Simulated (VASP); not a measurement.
# Ni (Im-3m) in VASP: a series of runs

The runs below take Ni through single point, with PBE.

Program: VASP 6.6.1. These are calculated values, not measurements. Logs are shortened: lines on timing, memory, paths and dates and some standing lists are left out, and cuts for length are marked.

### 1 The cell of the first run

Symmetry: Im-3m, No. 229, cubic system. Conventional cell: a = 2.801 Å, b = 2.801 Å, c = 2.801 Å, α = 90.00°, β = 90.00°, γ = 90.00°. Within 3.2 Å of Ni (site symmetry m-3m) lie 14 Ni at 2.43 to 2.80 Å.

This isn't the form of Ni at room conditions, which is fcc.

### 2 Single point, PBE

The input, INCAR:

```
ALGO = Normal
EDIFF = 1E-6
ENCUT = 600
GGA = PE
GGA_COMPAT = F
ISIF = 2
ISMEAR = 0
LASPH = T
LCHARG = T
LELF = T
LREAL = F
LVHAR = T
LWAVE = F
NBANDS = 11
NELM = 120
PREC = Accurate
SIGMA = 0.05
```

The input, KPOINTS:

```
k-points
0
Gamma
  20 20 20
```

The input, POSCAR:

```
Ni
1.0
   -1.4005384135      1.4005384135      1.4005384135
    1.4005384135     -1.4005384135      1.4005384135
    1.4005384135      1.4005384135     -1.4005384135
Ni
1
Direct
    0.0000000000      0.0000000000      0.0000000000
```

Potentials or basis: VASP PAW PBE potentials, release 64 (Ni).

Started as:

```sh
cat potpaw_PBE.64/Ni/POTCAR > POTCAR
mpirun -np 1 vasp_std > vasp.out
```

OUTCAR:

```text
EDIFF = 1E-6
   ENCUT = 600
   GGA = PE
   ISIF = 2
   ISMEAR = 0
   LASPH = T
   LREAL = F
   NELM = 120
   PREC = Accurate

 ion  position               nearest neighbor table
   1  0.000  0.000  0.000-

  LATTYP: Found a body centered cubic cell.
 ALAT       =     2.8010768270

  Lattice vectors:

 A1 = (  -1.4005384135,   1.4005384135,   1.4005384135)
 A2 = (   1.4005384135,  -1.4005384135,   1.4005384135)
 A3 = (   1.4005384135,   1.4005384135,  -1.4005384135)

Analysis of symmetry for initial positions (statically):
=====================================================================
 Subroutine PRICEL returns:
 Original cell was already a primitive cell.

 Routine SETGRP: Setting up the symmetry group for a
 body centered cubic supercell.

 Subroutine GETGRP returns: Found 48 space group operations
 (whereof 48 operations were pure point group operations)
 out of a pool of 48 trial point group operations.

The static configuration has the point symmetry O_h .

Analysis of symmetry for dynamics (positions and initial velocities):
=====================================================================
 Subroutine PRICEL returns:
 Original cell was already a primitive cell.

 Routine SETGRP: Setting up the symmetry group for a
 body centered cubic supercell.

 Subroutine GETGRP returns: Found 48 space group operations
 (whereof 48 operations were pure point group operations)
 out of a pool of 48 trial point group operations.

The dynamic configuration has the point symmetry O_h .

 Subroutine INISYM returns: Found 48 space group operations
 (whereof 48 operations are pure point group operations),
 and found     1 'primitive' translations

----------------------------------------------------------------------------------------

                                     Primitive cell

  volume of cell :      10.9887

  direct lattice vectors                    reciprocal lattice vectors
    -1.400538414  1.400538414  1.400538414     0.000000000  0.357005560  0.357005560
     1.400538414 -1.400538414  1.400538414     0.357005560  0.000000000  0.357005560
     1.400538414  1.400538414 -1.400538414     0.357005560  0.357005560  0.000000000

  length of vectors
     2.425803690  2.425803690  2.425803690     0.504882104  0.504882104  0.504882104

  position of ions in fractional coordinates (direct lattice)
     0.000000000  0.000000000  0.000000000

  ion indices of the primitive-cell ions
   primitive index   ion index
                 1           1

----------------------------------------------------------------------------------------

 KPOINTS: k-points

Automatic generation of k-mesh.
 Grid dimensions read from file:
 generate k-points for:   20   20   20

 Generating k-lattice:

  Cartesian coordinates                     Fractional coordinates (reciprocal lattice)
     0.000000000  0.017850278  0.017850278     0.050000000  0.000000000  0.000000000
     0.017850278  0.000000000  0.017850278     0.000000000  0.050000000  0.000000000
     0.017850278  0.017850278  0.000000000     0.000000000  0.000000000  0.050000000

  Length of vectors
     0.025244105  0.025244105  0.025244105

  Shift w.r.t. Gamma in fractional coordinates (k-lattice)
     0.000000000  0.000000000  0.000000000

 Subroutine IBZKPT returns following result:
 ===========================================

 Found    256 irreducible k-points:

 Following reciprocal coordinates:
            Coordinates               Weight
  0.000000  0.000000  0.000000      1.000000
  0.050000  0.000000  0.000000     12.000000
  0.100000  0.000000  0.000000     12.000000
  0.150000  0.000000  0.000000     12.000000
  0.200000  0.000000  0.000000     12.000000
  0.250000  0.000000  0.000000     12.000000
[... 16 lines left out ...]
  0.200000  0.100000  0.000000     48.000000
  0.250000  0.100000  0.000000     48.000000
 [... further k-points ...]
   k-points           NKPTS =    256   k-points in BZ     NKDIM =    256   number of bands    NBANDS=     11
   number of dos      NEDOS =    301   number of ions     NIONS =      1
   total plane-waves  NPLWV =   8000
   dimension x,y,z NGX =    20 NGY =   20 NGZ =   20
   dimension x,y,z NGXF=    40 NGYF=   40 NGZF=   40
   ions per type =               1
   NGX,Y,Z   is equivalent  to a cutoff of  13.71, 13.71, 13.71 a.u.
   NGXF,Y,Z  is equivalent  to a cutoff of  27.41, 27.41, 27.41 a.u.
 SYSTEM =  unknown system
   PREC   = accura    normal or accurate (medium, high low for compatibility)
   ISTART =      0    job   : 0-new  1-cont  2-samecut
   ICHARG =      2    charge: 1-file 2-atom 10-const
   ISPIN  =      1    spin polarized calculation?
   LNONCOLLINEAR =      F non collinear calculations
   LSORBIT =      F    spin-orbit coupling
   LASPH  =      T    aspherical Exc in radial PAW
   ENCUT  =  600.0 eV  44.10 Ry    6.64 a.u.   4.84  4.84  4.84*2*pi/ulx,y,z
   NELM   =    120;   NELMIN=  2; NELMDL= -5     # of ELM steps
   EDIFF  = 0.1E-05   stopping-criterion for ELM
   LREAL  =      F    real-space projection
[... 7 lines left out ...]
   TEBEG  =    0.0;   TEEND  =   0.0 temperature during run
   PSTRESS=    0.0 pullay stress
   NELECT =      10.0000    total number of electrons
   NUPDOWN=      -1.0000    fix difference up-down
   EMIN   =  10.00;   EMAX   =-10.00  energy-range for DOS
   EFERMI =   0.00;   METHOD = LEGACY
   ISMEAR =     0;   SIGMA  =   0.05  broadening in eV -4-tet -1-fermi 0-gaus
   EFERMI_NEDOS =   21; number of points for ismear=-14 and -15
   IALGO  =     38    algorithm
   IMIX   =      4    mixing-type and parameters
     AMIX     =   0.40;   BMIX     =  1.00
     AMIX_MAG =   1.60;   BMIX_MAG =  1.00
  volume/ion in A,a.u.               =      10.99        74.16
  Fermi-wavevector in a.u.,A,eV,Ry     =   1.586450  2.997956 34.243478  2.516825
  Thomas-Fermi vector in A             =   2.685760
   LORBIT       =      0    0 simple, 1 ext, 2 COOP (PROOUT), +10 PAW based schemes
   GGA     = PE    functional components
   LHFCALC =     F    Hartree Fock is set to
   AEXX    =    0.0000 exact exchange contribution
   IVDW    =     0    specifies the selected vdW correction
   LEPSILON=     F    determine dielectric tensor
   LRPA    =     F    only Hartree local field effects (RPA)
 non-spin polarized calculation
 Gauss-broadening in eV      SIGMA  =   0.05
  energy-cutoff  :      600.00
  volume of cell :       10.99
 maximum number of plane-waves:       378
   NGX =  9   NGY =  9   NGZ =  9

 number of electron      10.0000000 magnetization

 number of electron       9.9999993 magnetization

 Free energy of the ion-electron system (eV)
  ---------------------------------------------------
  ext. energy  EPLUGINS =         0.00000000
  ---------------------------------------------------
  free energy    TOTEN  =        -5.36154155 eV

  energy without entropy =       -5.35944860  energy(sigma->0) =       -5.36049508

 E-fermi :   9.0112     XC(G=0): -13.1924

 val. band max:        9.0076325744   @ k =  -0.4000  -0.4500   0.1500
 cond. band min:       9.0176404028   @ k =  -0.2000   0.3500   0.0500
 fundamental gap:      0.0100078283
 Fermi energy:         9.0111712793

 k-point     1 :       0.0000    0.0000    0.0000
  band No.  band energies     occupation
      1       0.2836      2.00000
      2       7.1686      2.00000
      3       7.1686      2.00000
      4       7.1686      2.00000
      5       8.4776      2.00000
      6       8.4776      2.00000
      7      35.4141      0.00000
      8      35.4141      0.00000
      9      35.4141      0.00000
     10      40.2591      0.00000
     11      40.2591      0.00000

 k-point     2 :       0.0500    0.0000    0.0000
  band No.  band energies     occupation
      1       0.3866      2.00000
      2       7.1446      2.00000
      3       7.1668      2.00000
      4       7.2156      2.00000
      5       8.4531      2.00000
      6       8.4795      2.00000
      7      34.5317      0.00000
      8      35.2217      0.00000
      9      35.2700      0.00000
     10      39.3154      0.00000
     11      39.6214      0.00000

 k-point     3 :       0.1000    0.0000    0.0000
  band No.  band energies     occupation
      1       0.6922      2.00000
      2       7.0752      2.00000
      3       7.1566      2.00000
      4       7.3539      2.00000
      5       8.3906      2.00000
      6       8.4854      2.00000
      7      32.4717      0.00000
      8      34.5356      0.00000
      9      34.9122      0.00000
     10      37.8048      0.00000
     11      38.4168      0.00000

 k-point     4 :       0.1500    0.0000    0.0000
  band No.  band energies     occupation
      1       1.1888      2.00000
      2       6.9685      2.00000
      3       7.1270      2.00000
      4       7.5747      2.00000
      5       8.3199      2.00000
      6       8.4962      2.00000
      7      29.9623      0.00000
      8      33.4281      0.00000
      9      34.4729      0.00000
     10      36.0397      0.00000
     11      37.5847      0.00000

 k-point     5 :       0.2000    0.0000    0.0000
  band No.  band energies     occupation
      1       1.8530      2.00000
      2       6.8359      2.00000
      3       7.0757      2.00000
      4       7.8632      2.00000
      5       8.2754      2.00000
      6       8.5125      2.00000
      7      27.3397      0.00000
      8      32.2011      0.00000
      9      34.0423      0.00000
     10      34.3997      0.00000
     11      37.0177      0.00000
[... 211 lines left out ...]
 k-point    21 :       0.1000    0.1000    0.0000
  band No.  band energies     occupation
      1       1.4803      2.00000
      2       6.9606      2.00000
      3       7.0243      2.00000
      4       7.7370      2.00000
      5       8.2635      2.00000
      6       8.5262      2.00000
      7      29.7109      0.00000
      8      30.7878      0.00000
      9      34.3998      0.00000
     10      35.5313      0.00000
     11      38.4039      0.00000

 k-point    22 :       0.1500    0.1000    0.0000
  band No.  band energies     occupation
      1       2.1324      2.00000
      2       6.8430      2.00000
      3       6.9427      2.00000
      4       8.0447      2.00000
      5       8.2139      2.00000
      6       8.5609      2.00000
      7      27.4678      0.00000
      8      29.3209      0.00000
      9      32.9887      0.00000
     10      35.4046      0.00000
     11      38.6450      0.00000

 k-point    23 :       0.2000    0.1000    0.0000
  band No.  band energies     occupation
      1       2.9034      2.00000
      2       6.7004      2.00000
      3       6.8790      2.00000
      4       8.2068      2.00000
      5       8.4037      2.00000
      6       8.6064      2.00000
      7      24.9420      0.00000
      8      28.2512      0.00000
      9      31.7333      0.00000
     10      35.1272      0.00000
     11      39.0035      0.00000

 k-point    24 :       0.2500    0.1000    0.0000
  band No.  band energies     occupation
      1       3.7021      2.00000
      2       6.5594      2.00000
      3       6.8925      2.00000
      4       8.2462      2.00000
      5       8.6072      2.00000
      6       8.8526      1.99999
      7      22.4647      0.00000
      8      27.3607      0.00000
      9      30.6429      0.00000
     10      34.8404      0.00000
     11      38.9693      0.00000

 [... further k-points ...]
[... 5 lines left out ...]
  --------------------------------------------------------------------------------------
  -------------------------------------------------------------------------------------
  Total       -0.1415468     -0.1415468     -0.1415468     -0.0000000      0.0000000      0.0000000
  in kB      -20.6379073    -20.6379073    -20.6379073     -0.0000000      0.0000000      0.0000000
  external PRESSURE =     -20.6379073 kB  Pullay stress =       0.0000000 kB

 VOLUME and BASIS-vectors are now :
 -----------------------------------------------------------------------------
  energy-cutoff  :      600.00
  volume of cell :       10.99
      direct lattice vectors                 reciprocal lattice vectors
    -1.400538414  1.400538414  1.400538414     0.000000000  0.357005560  0.357005560
     1.400538414 -1.400538414  1.400538414     0.357005560  0.000000000  0.357005560
     1.400538414  1.400538414 -1.400538414     0.357005560  0.357005560  0.000000000

 POSITION                                       TOTAL-FORCE (eV/Angst)
 -----------------------------------------------------------------------------------
      0.00000      0.00000      0.00000         0.000000     -0.000000      0.000000
 -----------------------------------------------------------------------------------
    total drift:                                0.000000     -0.000000      0.000000

  FREE ENERGIE OF THE ION-ELECTRON SYSTEM (eV)
  ---------------------------------------------------
  free  energy   TOTEN  =        -5.3615415549 eV

  energy  without entropy=       -5.3594486021  energy(sigma->0) =       -5.36049508
```

Wall time 45 s (1 thread of Intel Xeon 8259CL, shared host); peak memory 0.15 GiB.

Results:

| Quantity | Value |
| --- | --- |
| Free energy | -5.3615 eV |
| Pressure | -2.1 GPa |
| Band gap on the k mesh | zero (bands 5 and 6 overlap by 0.99 eV) |

Caveat: the run has no spin polarisation. Spin polarisation is off, so any magnetic state and its effect on volume and gap are missing.

### 3 Single point, PBE, collinear spin, ferromagnetic start (11.01 Å³/atom)

This run uses another cell than the first one, of 11.01 Å³/atom.

The input, INCAR:

```
PREC = Accurate
ENCUT = 600
EDIFF = 1E-6
ISMEAR = 0
SIGMA = 0.05
LREAL = False
LASPH = True
NELM = 200
ALGO = Normal
ISIF = 2
LWAVE = False
LCHARG = False
ISPIN = 2
MAGMOM = 0.67
LORBIT = 11
LMAXMIX = 4
GGA = PE
NBANDS = 15
GGA_COMPAT = False
```

The input, KPOINTS:

```
regular mesh
0
Gamma
  20 20 20
```

The input, POSCAR:

```
Ni
1.0
   -1.4016550440      1.4016550440      1.4016550440
    1.4016550440     -1.4016550440      1.4016550440
    1.4016550440      1.4016550440     -1.4016550440
Ni
1
Direct
    0.0000000000      0.0000000000      0.0000000000
```

Potentials or basis: VASP PAW PBE potentials, release 64 (Ni).

Started as:

```sh
cat potpaw_PBE.64/Ni/POTCAR > POTCAR
mpirun -np 1 vasp_std > vasp.out
```

Run time: 2.4 min. Hardware: 1 thread of Intel Xeon 8259CL, shared host; peak memory 0.19 GiB.

It converged, with:

```
Free energy                                           : -5.3773 eV
Pressure                                              : -0.7 GPa
Net moment                                            : 0.58 μB per cell
Site moments                                          : Ni +0.59 μB
Valence electrons inside the program's atomic spheres : Ni 9.29
```

Levels at points of the mesh, in eV from the Fermi level:
Spin up:
```
           k point  band 2  band 3  band 4  band 5  band 6  band 7  band 8  band 9
(0.00, 0.00, 0.00)   -2.28   -2.28   -2.28   -0.87   -0.87   26.33   26.33   26.33
(0.50, 0.00, 0.00)   -3.17   -0.95   -0.72   -0.09    0.30    6.38   19.00   19.86
(0.50, 0.50, 0.50)   -4.10   -0.30   -0.30   -0.30    9.71    9.71    9.71   15.56
```
Spin down:
```tsv
k point	band 1	band 2	band 3	band 4	band 5	band 6	band 7	band 8	band 9	band 10
(0.00, 0.00, 0.00)	-8.81	-1.57	-1.57	-1.57	-0.38	-0.38	26.23	26.23	26.23	31.07
(0.50, 0.00, 0.00)	-4.17	-2.52	-0.39	-0.22	0.26	0.73	6.75	18.94	19.97	23.74
(0.50, 0.50, 0.50)	-3.78	-3.78	0.50	0.50	0.50	9.74	9.74	9.74	15.65	15.65
```

(Continued in part 2 of 2.)
